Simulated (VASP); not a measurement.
# MgO (P1) in VASP: a series of runs

The runs below take MgO through single point, with PBEsol.

Everything below comes from runs of VASP 6.6.1. Logs are shortened: lines on timing, memory, paths and dates and some standing lists are left out, and cuts for length are marked.

### Step 1. The cell of the first run

The typed cell holds 12 atoms: a = 3.020 Å, b = 3.020 Å, c = 14.827 Å, α = 86.11°, β = 88.05°, γ = 60.00°.

### Step 2. Single point, PBEsol (the part above a cut slid along it)

Contents of INCAR:

```
SYSTEM = MgO
ALGO = Normal
EDIFF = 1E-7
ENCUT = 520
GGA = PS
ISIF = 2
ISMEAR = 0
LASPH = .True.
LCHARG = .False.
LREAL = .False.
LWAVE = .False.
NBANDS = 36
NELM = 60
PREC = Accurate
SIGMA = 0.05
```

Contents of KPOINTS:

```
k-points
0
Gamma
  9 9 2
  0 0 0
```

Contents of POSCAR:

```
MgO
1.0
    2.1351500000     -2.1351500000      0.0000000000
    2.1351500000      0.0000000000     -2.1351500000
    9.2523166667      8.5406000000      7.8288833333
Mg O
6 6
Direct
    0.6666666667      0.6527777778      0.0416666667
    0.0000000000     -0.2916666667      0.8750000000
    0.3333333333      0.2638888889      0.2083333333
    0.6666666667      0.4861111111      0.5416666667
    0.0000000000     -0.1250000000      0.3750000000
    0.3333333333      0.0972222222      0.7083333333
    0.6666666667      0.5694444444      0.2916666667
    0.0000000000     -0.0416666667      0.1250000000
    0.3333333333      0.1805555556      0.4583333333
    0.6666666667      0.4027777778      0.7916666667
    1.0000000000      0.7916666667      0.6250000000
    0.3333333333      0.0138888889      0.9583333333
```

Potentials or basis: VASP PAW PBE potentials, release 64 (Mg, O).

Command:

```sh
$ cat potpaw_PBE.64/Mg/POTCAR potpaw_PBE.64/O/POTCAR > POTCAR
$ mpirun -np 1 vasp_std > vasp.out
```

OUTCAR:

```text
SYSTEM = MgO
   EDIFF = 1E-7
   ENCUT = 520
   GGA = PS
   ISIF = 2
   ISMEAR = 0
   LASPH = .True.
   LREAL = .False.
   NELM = 60
   PREC = Accurate

 ion  position               nearest neighbor table
   1  0.667  0.653  0.042-  12 1.59   8 2.14   8 2.14   8 2.14  12 2.36   2 2.66   3 3.02   3 3.02
                             3 3.02   2 3.18   2 3.63   2 3.63
   2  0.000  0.708  0.875-  10 2.14  12 2.14  12 2.14  10 2.14  12 2.14  10 2.14   1 2.66   6 3.02
                             6 3.02   6 3.02   1 3.18   1 3.63   1 3.63
   3  0.333  0.264  0.208-   8 2.14   8 2.14   8 2.14   7 2.14   7 2.14   7 2.14   1 3.02   1 3.02
                             1 3.02   5 3.02   5 3.02   5 3.02
   4  0.667  0.486  0.542-  11 2.14  11 2.14  11 2.14   9 2.14   9 2.14   9 2.14   6 3.02   6 3.02
                             6 3.02   5 3.02   5 3.02   5 3.02
   5  0.000  0.875  0.375-   7 2.14   9 2.14   9 2.14   7 2.14   7 2.14   9 2.14   3 3.02   4 3.02
                             4 3.02   3 3.02   3 3.02   4 3.02
   6  0.333  0.097  0.708-  11 2.14  11 2.14  11 2.14  10 2.14  10 2.14  10 2.14   4 3.02   4 3.02
                             4 3.02   2 3.02   2 3.02   2 3.02
   7  0.667  0.569  0.292-   5 2.14   5 2.14   5 2.14   3 2.14   3 2.14   3 2.14
   8  0.000  0.958  0.125-   1 2.14   3 2.14   3 2.14   1 2.14   3 2.14   1 2.14
   9  0.333  0.181  0.458-   5 2.14   5 2.14   5 2.14   4 2.14   4 2.14   4 2.14
  10  0.667  0.403  0.792-   2 2.14   2 2.14   2 2.14   6 2.14   6 2.14   6 2.14
  11  0.000  0.792  0.625-   6 2.14   4 2.14   4 2.14   4 2.14   6 2.14   6 2.14
  12  0.333  0.014  0.958-   1 1.59   2 2.14   2 2.14   2 2.14   1 2.36

  LATTYP: Found a base centered monoclinic cell.
 ALAT       =     3.0195580877
 B/A-ratio  =     1.7320508076
 C/A-ratio  =     4.9103066209
 COS(beta)  =    -0.0678844233

  Lattice vectors:

 A1 = (  -2.1351500000,   2.1351500000,   0.0000000000)
 A2 = (   0.0000000000,  -2.1351500000,   2.1351500000)
 A3 = (   9.2523166667,   8.5406000000,   7.8288833333)

Analysis of symmetry for initial positions (statically):
=====================================================================
 Subroutine PRICEL returns:
 Original cell was already a primitive cell.

 Routine SETGRP: Setting up the symmetry group for a
 base centered monoclinic supercell.

 Subroutine GETGRP returns: Found  1 space group operations
 (whereof  1 operations were pure point group operations)
 out of a pool of  4 trial point group operations.

The static configuration has the point symmetry C_1 .

Analysis of symmetry for dynamics (positions and initial velocities):
=====================================================================
 Subroutine PRICEL returns:
 Original cell was already a primitive cell.

 Routine SETGRP: Setting up the symmetry group for a
 base centered monoclinic supercell.

 Subroutine GETGRP returns: Found  1 space group operations
 (whereof  1 operations were pure point group operations)
 out of a pool of  4 trial point group operations.

The dynamic configuration has the point symmetry C_1 .

 Subroutine INISYM returns: Found  1 space group operations
 (whereof  1 operations are pure point group operations),
 and found     1 'primitive' translations

----------------------------------------------------------------------------------------

                                     Primitive cell

  volume of cell :     116.8063

  direct lattice vectors                    reciprocal lattice vectors
     2.135150000 -2.135150000  0.000000000     0.156117057 -0.312234113  0.156117057
     2.135150000  0.000000000 -2.135150000     0.143107302  0.143107302 -0.325243868
     9.252316667  8.540600000  7.828883333     0.039029264  0.039029264  0.039029264

  length of vectors
     3.019558088  3.019558088 14.826956070     0.382407129  0.383070455  0.067600668

  position of ions in fractional coordinates (direct lattice)
     0.666666667  0.652777778  0.041666667
     0.000000000  0.708333333  0.875000000
     0.333333333  0.263888889  0.208333333
     0.666666667  0.486111111  0.541666667
     0.000000000  0.875000000  0.375000000
     0.333333333  0.097222222  0.708333333
     0.666666667  0.569444444  0.291666667
     0.000000000  0.958333333  0.125000000
     0.333333333  0.180555556  0.458333333
     0.666666667  0.402777778  0.791666667
     0.000000000  0.791666667  0.625000000
     0.333333333  0.013888889  0.958333333

  ion indices of the primitive-cell ions
   primitive index   ion index
                 1           1
                 2           2
                 3           3
                 4           4
                 5           5
                 6           6
                 7           7
                 8           8
                 9           9
                10          10
                11          11
                12          12

----------------------------------------------------------------------------------------

 KPOINTS: k-points

Automatic generation of k-mesh.
 Grid dimensions read from file:
 generate k-points for:    9    9    2

 Generating k-lattice:

  Cartesian coordinates                     Fractional coordinates (reciprocal lattice)
     0.017346340 -0.034692679  0.017346340     0.111111111  0.000000000  0.000000000
     0.015900811  0.015900811 -0.036138208     0.000000000  0.111111111  0.000000000
     0.019514632  0.019514632  0.019514632     0.000000000  0.000000000  0.500000000

  Length of vectors
     0.042489681  0.042563384  0.033800334

  Shift w.r.t. Gamma in fractional coordinates (k-lattice)
     0.000000000  0.000000000  0.000000000

 Subroutine IBZKPT returns following result:
 ===========================================

 Found     82 irreducible k-points:

 Following reciprocal coordinates:
            Coordinates               Weight
  0.000000  0.000000  0.000000      1.000000
  0.111111  0.000000  0.000000      2.000000
  0.222222  0.000000  0.000000      2.000000
  0.333333  0.000000  0.000000      2.000000
  0.444444  0.000000  0.000000      2.000000
  0.000000  0.111111  0.000000      2.000000
[... 16 lines left out ...]
  0.333333 -0.222222  0.000000      2.000000
  0.000000  0.333333 -0.000000      2.000000
 [... further k-points ...]
   k-points           NKPTS =     82   k-points in BZ     NKDIM =     82   number of bands    NBANDS=     36
   number of dos      NEDOS =    301   number of ions     NIONS =     12
   total plane-waves  NPLWV =  64512
   dimension x,y,z NGX =    24 NGY =   24 NGZ =  112
   dimension x,y,z NGXF=    48 NGYF=   48 NGZF=  224
   ions per type =               6   6
   NGX,Y,Z   is equivalent  to a cutoff of  13.21, 13.21, 12.56 a.u.
   NGXF,Y,Z  is equivalent  to a cutoff of  26.43, 26.43, 25.12 a.u.
 SYSTEM =  MgO
   PREC   = accura    normal or accurate (medium, high low for compatibility)
   ISTART =      0    job   : 0-new  1-cont  2-samecut
   ICHARG =      2    charge: 1-file 2-atom 10-const
   ISPIN  =      1    spin polarized calculation?
   LNONCOLLINEAR =      F non collinear calculations
   LSORBIT =      F    spin-orbit coupling
   LASPH  =      T    aspherical Exc in radial PAW
   ENCUT  =  520.0 eV  38.22 Ry    6.18 a.u.   5.61  5.61 27.57*2*pi/ulx,y,z
   NELM   =     60;   NELMIN=  2; NELMDL= -5     # of ELM steps
   EDIFF  = 0.1E-06   stopping-criterion for ELM
   LREAL  =      F    real-space projection
   EDIFFG = 0.1E-05   stopping-criterion for IOM
   NSW    =      0    number of steps for IOM
   IBRION =     -1    ionic relax: 0-MD 1-quasi-New 2-CG
   NFREE  =      0    steps in history (QN), initial steepest desc. (CG)
   ISIF   =      2    stress and relaxation
   ISYM   =      2    0-nonsym 1-usesym 2-fastsym
   POTIM  = 0.5000    time-step for ionic-motion
   TEBEG  =    0.0;   TEEND  =   0.0 temperature during run
   PSTRESS=    0.0 pullay stress
   NELECT =      48.0000    total number of electrons
   NUPDOWN=      -1.0000    fix difference up-down
   EMIN   =  10.00;   EMAX   =-10.00  energy-range for DOS
   EFERMI =   0.00;   METHOD = LEGACY
   ISMEAR =     0;   SIGMA  =   0.05  broadening in eV -4-tet -1-fermi 0-gaus
   EFERMI_NEDOS =   21; number of points for ismear=-14 and -15
   IALGO  =     38    algorithm
   IMIX   =      4    mixing-type and parameters
     AMIX     =   0.40;   BMIX     =  1.00
     AMIX_MAG =   1.60;   BMIX_MAG =  1.00
  volume/ion in A,a.u.               =       9.73        65.69
  Fermi-wavevector in a.u.,A,eV,Ry     =   1.217119  2.300022 20.155386  1.481379
  Thomas-Fermi vector in A             =   2.352450
   LORBIT       =      0    0 simple, 1 ext, 2 COOP (PROOUT), +10 PAW based schemes
   GGA     = PS    functional components
   LHFCALC =     F    Hartree Fock is set to
   AEXX    =    0.0000 exact exchange contribution
   IVDW    =     0    specifies the selected vdW correction
   LEPSILON=     F    determine dielectric tensor
   LRPA    =     F    only Hartree local field effects (RPA)
 non-spin polarized calculation
 Gauss-broadening in eV      SIGMA  =   0.05
  energy-cutoff  :      520.00
  volume of cell :      116.81
 maximum number of plane-waves:      3188
   NGX = 11   NGY = 11   NGZ = 55

 number of electron      48.0000004 magnetization

 Free energy of the ion-electron system (eV)
  ---------------------------------------------------
  ext. energy  EPLUGINS =         0.00000000
  ---------------------------------------------------
  free energy    TOTEN  =       -73.10099772 eV

  energy without entropy =      -73.10099772  energy(sigma->0) =      -73.10099772

 E-fermi :   3.1530     XC(G=0): -11.0891

 val. band max:        2.8934562183   @ k =   0.0000   0.0000   0.0000
 cond. band min:       6.8094002193   @ k =   0.0000   0.0000   0.0000
 fundamental gap:      3.9159440010
 Fermi energy:         3.1529841376

 k-point     1 :       0.0000    0.0000    0.0000
  band No.  band energies     occupation
      1     -14.2967      2.00000
      2     -14.0090      2.00000
      3     -13.9369      2.00000
      4     -13.3997      2.00000
      5     -13.3609      2.00000
      6     -13.0071      2.00000
[... 28 lines left out ...]
     35      15.9163      0.00000
     36      17.7664      0.00000
[... 866 lines left out ...]
      6     -12.7371      2.00000
[... 28 lines left out ...]
     35      14.4377      0.00000
     36      14.6099      0.00000

 [... further k-points ...]
[... 5 lines left out ...]
  --------------------------------------------------------------------------------------
  -------------------------------------------------------------------------------------
  Total       -1.8100799     -3.2624894      7.4521760     -0.3847595      2.3045058      5.9750704
  in kB      -24.8280101    -44.7500234    102.2179742     -5.2775636     31.6098160     81.9572141
  external PRESSURE =      10.8799802 kB  Pullay stress =       0.0000000 kB

 VOLUME and BASIS-vectors are now :
 -----------------------------------------------------------------------------
  energy-cutoff  :      520.00
  volume of cell :      116.81
      direct lattice vectors                 reciprocal lattice vectors
     2.135150000 -2.135150000  0.000000000     0.156117057 -0.312234113  0.156117057
     2.135150000  0.000000000 -2.135150000     0.143107302  0.143107302 -0.325243868
     9.252316667  8.540600000  7.828883333     0.039029264  0.039029264  0.039029264

 POSITION                                       TOTAL-FORCE (eV/Angst)
 -----------------------------------------------------------------------------------
      3.20273     -1.06757     -1.06757         4.110264      0.294085      8.680670
      9.60817      7.47302      5.33788        -0.019605     -0.375486     -0.223571
      3.20272      1.06757      1.06757         0.067302      0.070663      0.075611
      7.47303      3.20273      3.20273         0.036576      0.036717      0.036705
      5.33788      3.20273      1.06757         0.035330      0.035643      0.035349
      7.47302      5.33787      5.33787         0.035980      0.036217      0.035571
      5.33788      1.06758      1.06758        -0.043506     -0.031302     -0.032164
      3.20272      1.06757     -1.06757        -0.153121      0.341345      0.197201
      5.33787      3.20272      3.20272        -0.036709     -0.036438     -0.036821
      9.60818      5.33788      5.33788        -0.023432     -0.025438     -0.044062
      7.47303      5.33787      3.20272        -0.036330     -0.036317     -0.037069
      9.60817      7.47302      7.47302        -3.972748     -0.309688     -8.687419
 -----------------------------------------------------------------------------------
    total drift:                                0.000551     -0.000169      0.000471

  FREE ENERGIE OF THE ION-ELECTRON SYSTEM (eV)
  ---------------------------------------------------
  free  energy   TOTEN  =       -73.1009977198 eV

  energy  without entropy=      -73.1009977198  energy(sigma->0) =      -73.10099772
```

It took 8.1 min on 1 thread of Intel Xeon 8259CL, shared host; peak memory 0.41 GiB.

Results:

```yaml
Free_energy: -73.1010 eV
Pressure: 1.1 GPa
Largest_force: 9.609 eV/Å
Band_gap_on_the_k_mesh: 3.92 eV
```

Forces on the atoms (eV/Å):
```
Mg   4.110  0.294  8.681
Mg  -0.020 -0.375 -0.224
Mg   0.067  0.071  0.076
Mg   0.037  0.037  0.037
Mg   0.035  0.036  0.035
Mg   0.036  0.036  0.036
O   -0.044 -0.031 -0.032
O   -0.153  0.341  0.197
O   -0.037 -0.036 -0.037
O   -0.023 -0.025 -0.044
O   -0.036 -0.036 -0.037
O   -3.973 -0.310 -8.687
```

Caveat: the cell differs from its parent crystal (the part above a cut slid along it); the stress differs along the axes, from -4 to 10 GPa; the PAW data sets were made with another functional, which shifts forces and pressure a little. A k mesh can miss the band edges.

### Step 3. Single point, PBEsol (the part above a cut slid along it)

Contents of INCAR:

```
SYSTEM = MgO
ALGO = Normal
EDIFF = 1E-6
ENCUT = 520
GGA = PS
ISIF = 2
ISMEAR = 0
LASPH = .TRUE.
LCHARG = .FALSE.
LREAL = .FALSE.
LWAVE = .FALSE.
NBANDS = 36
NELM = 100
PREC = Accurate
SIGMA = 0.05
```

Contents of KPOINTS:

```
k-points
0
G
  9 9 2
  0 0 0
```

Contents of POSCAR:

```
MgO
1.0
    2.1351500000     -2.1351500000      0.0000000000
    2.1351500000      0.0000000000     -2.1351500000
    8.8964583333      8.5406000000      8.1847416667
Mg O
6 6
Direct
    0.6666666667      0.6597222222      0.0416666667
    0.0000000000     -0.1458333333      0.8750000000
    0.3333333333      0.2986111111      0.2083333333
    0.6666666667      0.5763888889      0.5416666667
    0.0000000000     -0.0625000000      0.3750000000
    0.3333333333      0.2152777778      0.7083333333
    0.6666666667      0.6180555556      0.2916666667
    0.0000000000     -0.0208333333      0.1250000000
    0.3333333333      0.2569444444      0.4583333333
    0.6666666667      0.5347222222      0.7916666667
    1.0000000000      0.8958333333      0.6250000000
    0.3333333333      0.1736111111      0.9583333333
```

Potentials or basis: VASP PAW PBE potentials, release 64 (Mg, O).

Command:

```sh
$ cat potpaw_PBE.64/Mg/POTCAR potpaw_PBE.64/O/POTCAR > POTCAR
$ mpirun -np 1 vasp_std > vasp.out
```

Run time: 5 min. Hardware: 1 thread of AMD EPYC 7R13 (Zen 3), shared host; peak memory 0.38 GiB.

It converged, with:

| Quantity | Value |
| --- | --- |
| Free energy | -74.5528 eV |
| Pressure | -4.4 GPa |
| Largest force | 2.567 eV/Å |
| Band gap on the k mesh | 4.10 eV |

Forces on the atoms (eV/Å):
```
Mg   0.226  0.069  2.514
Mg   0.062 -0.120 -0.126
Mg   0.017  0.021  0.026
Mg   0.010  0.010  0.010
Mg   0.010  0.010  0.010
Mg   0.010  0.010  0.010
O   -0.016 -0.009 -0.006
O   -0.149  0.107  0.161
O   -0.011 -0.010 -0.010
O    0.002 -0.010 -0.018
O   -0.010 -0.010 -0.011
O   -0.151 -0.069 -2.562
```

Stress tensor (GPa, compression positive):
```
-6.64 -1.25  1.15
-1.25 -5.83  2.11
 1.15  2.11 -0.60
```

Levels at points of the mesh, in eV from the valence-band top:
```csv
k point,band 22,band 23,band 24,band 25,band 26,band 27
"(0.00, 0.00, 0.00)",-0.13,-0.10,0.00,4.10,5.46,5.59
"(0.00, 0.00, 0.50)",-0.15,-0.14,-0.02,4.49,4.62,6.40
```

Caveat: the cell differs from its parent crystal (the part above a cut slid along it); the stress differs along the axes, from -7 to -1 GPa; the PAW data sets were made with another functional, which shifts forces and pressure a little.
